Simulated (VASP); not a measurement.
# AlCo in VASP: relaxation of the atoms with PBEsol

Aim: the relaxation of the atoms of AlCo with PBEsol.

Everything below comes from runs of VASP 6.6.1. Logs are shortened: lines on timing, memory, paths and dates and some standing lists are left out, and cuts for length are marked.

## Step 1: The cell of the first run

The cell holds a slab with vacuum, 6 atoms: a = 2.823 Å, b = 2.823 Å, c = 24.056 Å, α = 90.00°, β = 90.00°, γ = 90.00°.

## Step 2: Relaxation of the atoms, PBEsol

Input file INCAR:

```
SYSTEM = AlCo
PREC = Accurate
ENCUT = 520
EDIFF = 1E-7
ISMEAR = 0
SIGMA = 0.1
LREAL = .FALSE.
LASPH = .TRUE.
NELM = 100
ALGO = Normal
ISIF = 2
LWAVE = .FALSE.
LCHARG = .FALSE.
LDIPOL = .TRUE.
IDIPOL = 3
DIPOL = 0.5 0.5 0.500
GGA = PS
IBRION = 2
NSW = 90
EDIFFG = -0.03
```

Input file KPOINTS:

```
regular mesh
0
G
  10 10 1
  0 0 0
```

Input file POSCAR:

```
AlCo
1.0
    2.8225855360      0.0000000000      0.0000000000
    0.0000000000      2.8225855360      0.0000000000
    0.0000000000      0.0000000000     24.0564638401
Co Al
3 3
Selective dynamics
Direct
    0.5000000000      0.5000000000      0.3533353886  F F F
    0.5000000000      0.5000000000      0.4706670777  F F F
    0.5000000000      0.5000000000      0.5879987668  T T T
    0.0000000000      0.0000000000      0.4120012332  F F F
    0.0000000000      0.0000000000      0.5293329223  T T T
    0.0000000000      0.0000000000      0.6466646114  T T T
```

Potentials or basis: VASP PAW PBE potentials, release 64 (Co, Al).

Run with:

```console
> cat potpaw_PBE.64/Co/POTCAR potpaw_PBE.64/Al/POTCAR > POTCAR
> mpirun -np 1 vasp_std > vasp.out
```

OUTCAR:

```text
SYSTEM = AlCo
   PREC = Accurate
   ENCUT = 520
   EDIFF = 1E-7
   ISMEAR = 0
   LREAL = .FALSE.
   LASPH = .TRUE.
   NELM = 100
   ISIF = 2
   GGA = PS
   IBRION = 2
   NSW = 90
   EDIFFG = -0.03

 ion  position               nearest neighbor table
   1  0.500  0.500  0.353-   4 2.44   4 2.44   4 2.44   4 2.44   2 2.82
   2  0.500  0.500  0.471-   4 2.44   4 2.44   4 2.44   4 2.44   5 2.44   5 2.44   5 2.44   5 2.44
                             1 2.82   3 2.82
   3  0.500  0.500  0.588-   5 2.44   5 2.44   5 2.44   5 2.44   6 2.44   6 2.44   6 2.44   6 2.44
                             2 2.82
   4  0.000  0.000  0.412-   2 2.44   2 2.44   2 2.44   2 2.44   1 2.44   1 2.44   1 2.44   1 2.44
                             5 2.82
   5  0.000  0.000  0.529-   3 2.44   3 2.44   3 2.44   3 2.44   2 2.44   2 2.44   2 2.44   2 2.44
                             4 2.82   6 2.82
   6  0.000  0.000  0.647-   3 2.44   3 2.44   3 2.44   3 2.44   5 2.82

  LATTYP: Found a simple tetragonal cell.
 ALAT       =     2.8225855360
 C/A-ratio  =     8.5228467068

  Lattice vectors:

 A1 = (   2.8225855360,   0.0000000000,   0.0000000000)
 A2 = (   0.0000000000,   2.8225855360,   0.0000000000)
 A3 = (   0.0000000000,   0.0000000000,  24.0564638401)

Analysis of symmetry for initial positions (statically):
=====================================================================
 Subroutine PRICEL returns:
 Original cell was already a primitive cell.

 Routine SETGRP: Setting up the symmetry group for a
 simple tetragonal supercell.

 Subroutine GETGRP returns: Found  8 space group operations
 (whereof  8 operations were pure point group operations)
 out of a pool of 16 trial point group operations.

The static configuration has the point symmetry C_4v.

Analysis of symmetry for dynamics (positions and initial velocities):
=====================================================================
 Subroutine PRICEL returns:
 Original cell was already a primitive cell.

 Routine SETGRP: Setting up the symmetry group for a
 simple tetragonal supercell.

 Subroutine GETGRP returns: Found  8 space group operations
 (whereof  8 operations were pure point group operations)
 out of a pool of 16 trial point group operations.

The dynamic configuration has the point symmetry C_4v.

Analysis of constrained symmetry for selective dynamics:
=====================================================================
 Subroutine PRICEL returns:
 Original cell was already a primitive cell.

 Routine SETGRP: Setting up the symmetry group for a
[... 140 lines left out ...]
   LRPA    =     F    only Hartree local field effects (RPA)
 conjugate gradient relaxation of ions
 non-spin polarized calculation
 Gauss-broadening in eV      SIGMA  =   0.10
  energy-cutoff  :      520.00
  volume of cell :      191.66
 maximum number of plane-waves:      5216
 NGX is ok and might be reduce to    24
   NGX = 11   NGY = 11   NGZ = 89

 dipolmoment           0.000000      0.000000      0.013716 electrons x Angstroem

--------------------------------------- Ionic step        1  -------------------------------------------

 number of electron      35.9999997 magnetization

 Free energy of the ion-electron system (eV)
  ---------------------------------------------------
  ext. energy  EPLUGINS =         0.00000000
  ---------------------------------------------------
  free energy    TOTEN  =       -35.87982413 eV

  energy without entropy =      -35.84374634  energy(sigma->0) =      -35.86178524

------------------------ aborting loop because EDIFF is reached ----------------------------------------

  FORCE on cell =-STRESS in cart. coord.  units (eV):
  Direction    XX          YY          ZZ          XY          YZ          ZX
  --------------------------------------------------------------------------------------
  -------------------------------------------------------------------------------------
  Total       -3.4808028     -3.4808028     -0.3009878      0.0000000      0.0000000      0.0000000
  in kB      -29.0980570    -29.0980570     -2.5161322      0.0000000      0.0000000      0.0000000
  external PRESSURE =     -20.2374154 kB  Pullay stress =       0.0000000 kB
[... 101 lines left out ...]
  FREE ENERGIE OF THE ION-ELECTRON SYSTEM (eV)
  ---------------------------------------------------
  free  energy   TOTEN  =       -35.9040461892 eV

  energy  without entropy=      -35.8687950582  energy(sigma->0) =      -35.88642062

[... ionic steps 4 to 9 ...]

--------------------------------------- Ionic step       10  -------------------------------------------

 number of electron      35.9999994 magnetization

------------------------ aborting loop because EDIFF is reached ----------------------------------------
[... 75 lines left out ...]
--------------------------------------- Ionic step       12  -------------------------------------------

 number of electron      35.9999990 magnetization

 dipolmoment           0.000000      0.000000     -0.029754 electrons x Angstroem

 Free energy of the ion-electron system (eV)
  ---------------------------------------------------
  ext. energy  EPLUGINS =         0.00000000
  ---------------------------------------------------
  free energy    TOTEN  =       -35.90687021 eV

  energy without entropy =      -35.87163014  energy(sigma->0) =      -35.88925018

 E-fermi :   1.1716     XC(G=0):  -5.4066

 val. band max:        1.1582727819   @ k =   0.5000   0.2000   0.0000
 cond. band min:       1.1747369615   @ k =   0.1000   0.0000   0.0000
 fundamental gap:      0.0164641796
 Fermi energy:         1.1716200436

 k-point     1 :       0.0000    0.0000    0.0000
  band No.  band energies     occupation
      1      -9.5888      2.00000
      2      -8.3427      2.00000
      3      -6.4335      2.00000
      4      -4.2137      2.00000
      5      -2.4499      2.00000
      6      -1.8261      2.00000
[... 514 lines left out ...]
     21       3.7455      0.00000
     22       3.8742      0.00000

------------------------ aborting loop because EDIFF is reached ----------------------------------------

 vacuum level on the upper side and lower side of the slab       (xc-potential included)        -0.433         0.281

  FORCE on cell =-STRESS in cart. coord.  units (eV):
  Direction    XX          YY          ZZ          XY          YZ          ZX
  --------------------------------------------------------------------------------------
  -------------------------------------------------------------------------------------
  Total       -3.3359434     -3.3359434     -0.5108735      0.0000000      0.0000000      0.0000000
  in kB      -27.8870927    -27.8870927     -4.2706887      0.0000000      0.0000000      0.0000000
  external PRESSURE =     -20.0149580 kB  Pullay stress =       0.0000000 kB
[... 21 lines left out ...]
  FREE ENERGIE OF THE ION-ELECTRON SYSTEM (eV)
  ---------------------------------------------------
  free  energy   TOTEN  =       -35.9068702145 eV

  energy  without entropy=      -35.8716301423  energy(sigma->0) =      -35.88925018

 reached required accuracy - stopping structural energy minimisation

 vacuum level on the upper side and lower side of the slab         4.959         5.676
```

CONTCAR:

```text
AlCo
   1.00000000000000
     2.8225855360000001    0.0000000000000000    0.0000000000000000
     0.0000000000000000    2.8225855360000001    0.0000000000000000
     0.0000000000000000    0.0000000000000000   24.0564638401000011
  Co              Al
     3     3
Selective dynamics
Direct
     0.5000000000000000    0.5000000000000000    0.3533353886000015   F   F   F
     0.5000000000000000    0.5000000000000000    0.4706670776999999   F   F   F
     0.5000000000000000    0.5000000000000000    0.5913598936107060   T   T   T
     0.0000000000000000    0.0000000000000000    0.4120012332000016   F   F   F
     0.0000000000000000    0.0000000000000000    0.5293611074465149   T   T   T
     0.0000000000000000    0.0000000000000000    0.6465111948243192   T   T   T

  0.00000000E+00  0.00000000E+00  0.00000000E+00
  0.00000000E+00  0.00000000E+00  0.00000000E+00
  0.00000000E+00  0.00000000E+00  0.00000000E+00
  0.00000000E+00  0.00000000E+00  0.00000000E+00
  0.00000000E+00  0.00000000E+00  0.00000000E+00
  0.00000000E+00  0.00000000E+00  0.00000000E+00
```

Wall time 24 min (1 thread of Intel Xeon Platinum 8175M at 2.50GHz (Skylake/Cascade Lake), shared host); peak memory 0.36 GiB.

What came out:

```yaml
Free_energy: -35.9069 eV
Energy_gained_by_relaxing: 4.5 meV/atom
Ionic_steps: 12
Band_gap_on_the_k_mesh: zero (bands 18 and 19 overlap by 0.77 eV)
```

The path:
```
step  energy change (eV)  largest force on free atoms (eV/Å)  pressure (GPa)
   1              0.0000                              0.6477           -2.02
   2             -0.0198                              0.3139           -1.94
   3             -0.0242                              0.1888           -1.86
   4             -0.0258                              0.0865           -1.83
   5             -0.0262                              0.0552           -1.80
   6             -0.0262                              0.0534           -1.80
   7             -0.0264                              0.0441           -1.83
   8             -0.0267                              0.0387           -1.90
   9             -0.0266                              0.0768           -2.05
  10             -0.0268                              0.0532           -1.96
  11             -0.0270                              0.0331           -1.98
  12             -0.0270                              0.0109           -2.00
```

Final structure:
```xyz
6
Lattice="2.8226 0.0000 0.0000 0.0000 2.8226 0.0000 0.0000 0.0000 24.0565" Properties=species:S:1:pos:R:3 pbc="T T T"
Co    1.4113    1.4113    8.5000
Co    1.4113    1.4113   11.3226
Co    1.4113    1.4113   14.2260
Al    0.0000    0.0000    9.9113
Al    0.0000    0.0000   12.7346
Al    0.0000    0.0000   15.5528
```

Caveat: the PAW data sets were made with another functional, which shifts forces and pressure a little; the run has no spin polarisation. Spin polarisation is off, so any magnetic state and its effect on volume and gap are missing.
